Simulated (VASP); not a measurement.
# Al12O in VASP: single point with LDA

Aim: the single point of Al12O with LDA.

All numbers are computed with VASP 6.6.1; they aren't measurements. Logs are shortened: lines on timing, memory, paths and dates and some standing lists are left out, and cuts for length are marked.

### 1 The cell of the first run

The cell holds a slab with vacuum, 13 atoms: a = 5.634 Å, b = 5.634 Å, c = 19.604 Å, α = 90.00°, β = 90.00°, γ = 90.00°.

### 2 Single point, LDA

INCAR

```
SYSTEM = Al12O
PREC     = Accurate       ! precision mode
ENCUT    = 520            ! plane-wave cutoff, eV
EDIFF    = 1E-6           ! SCF threshold, eV
ISMEAR   = 0              ! smearing method
SIGMA    = 0.1            ! smearing width, eV
LREAL    = .False.        ! projectors in reciprocal space
LASPH    = .True.         ! aspherical terms in the spheres
NELM     = 100            ! most SCF steps
ALGO     = Normal         ! electronic algorithm
ISIF     = 2              ! what is computed and relaxed
LWAVE    = .False.        ! write WAVECAR
LCHARG   = .True.         ! write CHGCAR
LDIPOL   = .True.       
IDIPOL   = 3            
DIPOL    = 0.5 0.5 0.321
LELF     = .True.         ! ELF
LVHAR    = .True.       
LVACPOTAV= .True.       
NBANDS   = 33             ! bands
```

KPOINTS

```
Automatic mesh
0
Gamma
  5 5 1
  0 0 0
```

POSCAR

```
Al12O
1.0
    5.6336864732      0.0000000000      0.0000000000
    0.0000000000      5.6336864732      0.0000000000
    0.0000000000      0.0000000000     19.6042971194
Al O
12 1
Direct
    0.2500000000      0.2500000000      0.2040368994
    0.2500000000      0.7500000000      0.2040368994
    0.7500000000      0.2500000000      0.2040368994
    0.7500000000      0.7500000000      0.2040368994
    0.0000000000      0.0000000000      0.3086956408
    0.0000000000      0.5000000000      0.3086956408
    0.5000000000      0.0000000000      0.3086956408
    0.5000000000      0.5000000000      0.3086956408
    0.2500000000      0.2500000000      0.4133939141
    0.2500000000      0.7500000000      0.4133939141
    0.7500000000      0.2500000000      0.4133939141
    0.7500000000      0.7500000000      0.4133939141
    0.2500000000      0.5000000000      0.4649300710
```

Potentials or basis: VASP PAW LDA potentials, release 64 (Al, O).

Run with:

```bash
cat potpaw_LDA.64/Al/POTCAR potpaw_LDA.64/O/POTCAR > POTCAR
mpirun -np 1 vasp_std > vasp.out
```

OUTCAR:

```text
SYSTEM = Al12O
   PREC = Accurate
   ENCUT = 520
   EDIFF = 1E-6
   ISMEAR = 0
   LREAL = .False.
   LASPH = .True.
   NELM = 100
   ISIF = 2

 ion  position               nearest neighbor table
   1  0.250  0.250  0.204-   2 2.82   3 2.82   2 2.82   3 2.82   7 2.86   8 2.86   5 2.86   6 2.86

   2  0.250  0.750  0.204-   1 2.82   4 2.82   1 2.82   4 2.82   7 2.86   8 2.86   5 2.86   6 2.86

   3  0.750  0.250  0.204-   1 2.82   4 2.82   4 2.82   1 2.82   7 2.86   8 2.86   5 2.86   6 2.86
[... 4 lines left out ...]
                            11 2.86  12 2.86   9 2.86  10 2.86
   6  0.000  0.500  0.309-   5 2.82   8 2.82   5 2.82   8 2.82   1 2.86   2 2.86   3 2.86   4 2.86
                            11 2.86  12 2.86   9 2.86  10 2.86
   7  0.500  0.000  0.309-   5 2.82   8 2.82   8 2.82   5 2.82   1 2.86   2 2.86   3 2.86   4 2.86
                            11 2.86  12 2.86   9 2.86  10 2.86
   8  0.500  0.500  0.309-   6 2.82   7 2.82   7 2.82   6 2.82   1 2.86   2 2.86   3 2.86   4 2.86
                            11 2.86  12 2.86   9 2.86  10 2.86
   9  0.250  0.250  0.413-  13 1.73  11 2.82  10 2.82  10 2.82  11 2.82   6 2.86   7 2.86   8 2.86
                             5 2.86
  10  0.250  0.750  0.413-  13 1.73  12 2.82   9 2.82   9 2.82  12 2.82   6 2.86   7 2.86   8 2.86
                             5 2.86
  11  0.750  0.250  0.413-   9 2.82  12 2.82  12 2.82   9 2.82   5 2.86   6 2.86   7 2.86   8 2.86

  12  0.750  0.750  0.413-  10 2.82  11 2.82  11 2.82  10 2.82   5 2.86   6 2.86   7 2.86   8 2.86

  13  0.250  0.500  0.465-   9 1.73  10 1.73

  LATTYP: Found a simple tetragonal cell.
 ALAT       =     5.6336864732
 C/A-ratio  =     3.4798346008

  Lattice vectors:

 A1 = (   5.6336864732,   0.0000000000,   0.0000000000)
 A2 = (   0.0000000000,   5.6336864732,   0.0000000000)
 A3 = (   0.0000000000,   0.0000000000,  19.6042971194)

Analysis of symmetry for initial positions (statically):
=====================================================================
 Subroutine PRICEL returns:
 Original cell was already a primitive cell.

 Routine SETGRP: Setting up the symmetry group for a
 simple tetragonal supercell.

 Subroutine GETGRP returns: Found  4 space group operations
 (whereof  2 operations were pure point group operations)
 out of a pool of 16 trial point group operations.

The static configuration has the point symmetry C_1h.
 The point group associated with its full space group is C_2v.

Analysis of symmetry for dynamics (positions and initial velocities):
=====================================================================
 Subroutine PRICEL returns:
 Original cell was already a primitive cell.

 Routine SETGRP: Setting up the symmetry group for a
 simple tetragonal supercell.

 Subroutine GETGRP returns: Found  4 space group operations
 (whereof  2 operations were pure point group operations)
 out of a pool of 16 trial point group operations.

The dynamic configuration has the point symmetry C_1h.
 The point group associated with its full space group is C_2v.

 Subroutine INISYM returns: Found  4 space group operations
 (whereof  2 operations are pure point group operations),
 and found     1 'primitive' translations

----------------------------------------------------------------------------------------

                                     Primitive cell

  volume of cell :     622.2095

  direct lattice vectors                    reciprocal lattice vectors
     5.633686473  0.000000000  0.000000000     0.177503666  0.000000000  0.000000000
     0.000000000  5.633686473  0.000000000     0.000000000  0.177503666  0.000000000
     0.000000000  0.000000000 19.604297119     0.000000000  0.000000000  0.051009225

  length of vectors
     5.633686473  5.633686473 19.604297119     0.177503666  0.177503666  0.051009225

  position of ions in fractional coordinates (direct lattice)
     0.250000000  0.250000000  0.204036899
     0.250000000  0.750000000  0.204036899
     0.750000000  0.250000000  0.204036899
     0.750000000  0.750000000  0.204036899
     0.000000000  0.000000000  0.308695641
     0.000000000  0.500000000  0.308695641
     0.500000000  0.000000000  0.308695641
     0.500000000  0.500000000  0.308695641
     0.250000000  0.250000000  0.413393914
     0.250000000  0.750000000  0.413393914
[... 36 lines left out ...]
     0.035500733  0.035500733  0.051009225

  Shift w.r.t. Gamma in fractional coordinates (k-lattice)
     0.000000000  0.000000000  0.000000000

 Subroutine IBZKPT returns following result:
 ===========================================

 Found      9 irreducible k-points:

 Following reciprocal coordinates:
            Coordinates               Weight
  0.000000  0.000000  0.000000      1.000000
  0.200000  0.000000  0.000000      2.000000
  0.000000  0.200000  0.000000      2.000000
  0.400000  0.000000  0.000000      2.000000
  0.000000  0.400000  0.000000      2.000000
  0.200000  0.200000  0.000000      4.000000
  0.400000  0.200000  0.000000      4.000000
 -0.200000  0.400000  0.000000      4.000000
  0.400000  0.400000  0.000000      4.000000
   k-points           NKPTS =      9   k-points in BZ     NKDIM =      9   number of bands    NBANDS=     33
   number of dos      NEDOS =    301   number of ions     NIONS =     13
   total plane-waves  NPLWV = 264600
   dimension x,y,z NGX =    42 NGY =   42 NGZ =  150
   dimension x,y,z NGXF=    84 NGYF=   84 NGZF=  300
   ions per type =              12   1
   NGX,Y,Z   is equivalent  to a cutoff of  12.39, 12.39, 12.72 a.u.
   NGXF,Y,Z  is equivalent  to a cutoff of  24.79, 24.79, 25.44 a.u.
 SYSTEM =  Al12O
   PREC   = accura    normal or accurate (medium, high low for compatibility)
   ISTART =      0    job   : 0-new  1-cont  2-samecut
   ICHARG =      2    charge: 1-file 2-atom 10-const
   ISPIN  =      1    spin polarized calculation?
   LNONCOLLINEAR =      F non collinear calculations
   LSORBIT =      F    spin-orbit coupling
   LASPH  =      T    aspherical Exc in radial PAW
   ENCUT  =  520.0 eV  38.22 Ry    6.18 a.u.  10.47 10.47 36.45*2*pi/ulx,y,z
   NELM   =    100;   NELMIN=  2; NELMDL= -5     # of ELM steps
   EDIFF  = 0.1E-05   stopping-criterion for ELM
   LREAL  =      F    real-space projection
   EDIFFG = 0.1E-04   stopping-criterion for IOM
   NSW    =      0    number of steps for IOM
   IBRION =     -1    ionic relax: 0-MD 1-quasi-New 2-CG
   NFREE  =      0    steps in history (QN), initial steepest desc. (CG)
   ISIF   =      2    stress and relaxation
   ISYM   =      2    0-nonsym 1-usesym 2-fastsym
   POTIM  = 0.5000    time-step for ionic-motion
   TEBEG  =    0.0;   TEEND  =   0.0 temperature during run
   PSTRESS=    0.0 pullay stress
   NELECT =      42.0000    total number of electrons
   NUPDOWN=      -1.0000    fix difference up-down
   EMIN   =  10.00;   EMAX   =-10.00  energy-range for DOS
   EFERMI =   0.00;   METHOD = LEGACY
   ISMEAR =     0;   SIGMA  =   0.10  broadening in eV -4-tet -1-fermi 0-gaus
   EFERMI_NEDOS =   21; number of points for ismear=-14 and -15
   IALGO  =     38    algorithm
   IMIX   =      4    mixing-type and parameters
     AMIX     =   0.40;   BMIX     =  1.00
     AMIX_MAG =   1.60;   BMIX_MAG =  1.00
  volume/ion in A,a.u.               =      47.86       322.99
  Fermi-wavevector in a.u.,A,eV,Ry     =   0.666570  1.259635  6.045279  0.444315
  Thomas-Fermi vector in A             =   1.740912
   LORBIT       =      0    0 simple, 1 ext, 2 COOP (PROOUT), +10 PAW based schemes
   GGA     = CA    functional components
   LHFCALC =     F    Hartree Fock is set to
   AEXX    =    0.0000 exact exchange contribution
   IVDW    =     0    specifies the selected vdW correction
   LEPSILON=     F    determine dielectric tensor
   LRPA    =     F    only Hartree local field effects (RPA)
 non-spin polarized calculation
 Gauss-broadening in eV      SIGMA  =   0.10
  energy-cutoff  :      520.00
  volume of cell :      622.21
 maximum number of plane-waves:     16799
 NGX is ok and might be reduce to    42

 dipolmoment           0.000000      0.000000     -0.102007 electrons x Angstroem

 number of electron      41.9999992 magnetization

 dipolmoment           0.000000      0.000000      0.100624 electrons x Angstroem

 Free energy of the ion-electron system (eV)
  ---------------------------------------------------
  ext. energy  EPLUGINS =         0.00000000
  ---------------------------------------------------
  free energy    TOTEN  =       -55.12900323 eV

  energy without entropy =      -55.08044540  energy(sigma->0) =      -55.10472432

 E-fermi :  -0.7299     XC(G=0):  -4.3586

 val. band max:       -0.7316987647   @ k =  -0.2000   0.4000   0.0000
 cond. band min:      -0.7159117908   @ k =  -0.2000   0.4000   0.0000
 fundamental gap:      0.0157869739
 Fermi energy:        -0.7299482822

 k-point     1 :       0.0000    0.0000    0.0000
  band No.  band energies     occupation
      1     -19.1209      2.00000
      2     -11.0045      2.00000
      3      -8.7209      2.00000
      4      -7.0296      2.00000
      5      -6.5834      2.00000
      6      -6.5699      2.00000
[... 313 lines left out ...]
     32       2.5698      0.00000
     33       2.8126      0.00000

------------------------ aborting loop because EDIFF is reached ----------------------------------------

  FORCE on cell =-STRESS in cart. coord.  units (eV):
  Direction    XX          YY          ZZ          XY          YZ          ZX
  --------------------------------------------------------------------------------------
  -------------------------------------------------------------------------------------
  Total       -4.8195276     -8.3758263      0.0254546      0.0000000      0.0000000      0.0000000
  in kB      -12.4101901    -21.5675901      0.0655450      0.0000000      0.0000000      0.0000000
  external PRESSURE =     -11.3040784 kB  Pullay stress =       0.0000000 kB

 VOLUME and BASIS-vectors are now :
 -----------------------------------------------------------------------------
  energy-cutoff  :      520.00
  volume of cell :      622.21
      direct lattice vectors                 reciprocal lattice vectors
     5.633686473  0.000000000  0.000000000     0.177503666  0.000000000  0.000000000
     0.000000000  5.633686473  0.000000000     0.000000000  0.177503666  0.000000000
     0.000000000  0.000000000 19.604297119     0.000000000  0.000000000  0.051009225

 POSITION                                       TOTAL-FORCE (eV/Angst)
 -----------------------------------------------------------------------------------
      1.40842      1.40842      4.00000        -0.000000     -0.022555      0.057525
      1.40842      4.22526      4.00000         0.000000      0.022555      0.057525
      4.22526      1.40842      4.00000        -0.000000      0.023500      0.059712
      4.22526      4.22526      4.00000        -0.000000     -0.023500      0.059712
      0.00000      0.00000      6.05176        -0.149932     -0.000000     -0.010867
      0.00000      2.81684      6.05176        -0.049232     -0.000000     -0.202901
      2.81684      0.00000      6.05176         0.149932     -0.000000     -0.010867
      2.81684      2.81684      6.05176         0.049232     -0.000000     -0.202901
      1.40842      1.40842      8.10430         0.000000     -0.245666      0.231829
      1.40842      4.22526      8.10430         0.000000      0.245666      0.231829
      4.22526      1.40842      8.10430        -0.000000     -0.192612     -0.202302
      4.22526      4.22526      8.10430        -0.000000      0.192612     -0.202302
      1.40842      2.81684      9.11463        -0.000000     -0.000000      0.134009
 -----------------------------------------------------------------------------------
    total drift:                                0.000000      0.000000     -0.000199

  FREE ENERGIE OF THE ION-ELECTRON SYSTEM (eV)
  ---------------------------------------------------
  free  energy   TOTEN  =       -55.1290032326 eV

  energy  without entropy=      -55.0804454036  energy(sigma->0) =      -55.10472432

 vacuum level on the upper side and lower side of the slab         4.449         3.875
```

It took 5.5 min on 1 thread of Intel Xeon Platinum 8259CL at 2.50GHz (Skylake/Cascade Lake), shared host; peak memory 0.5 GiB.

Results:

```yaml
Free_energy: -55.1290 eV
Largest_force: 0.338 eV/Å
Band_gap_on_the_k_mesh: zero (bands 21 and 22 overlap by 0.78 eV)
```

Forces in eV/Å, atoms in the order of the input:
```
Al   0.000 -0.023  0.058
Al   0.000  0.023  0.058
Al   0.000  0.024  0.060
Al   0.000 -0.024  0.060
Al  -0.150  0.000 -0.011
Al  -0.049  0.000 -0.203
Al   0.150  0.000 -0.011
Al   0.049  0.000 -0.203
Al   0.000 -0.246  0.232
Al   0.000  0.246  0.232
Al   0.000 -0.193 -0.202
Al   0.000  0.193 -0.202
O    0.000  0.000  0.134
```
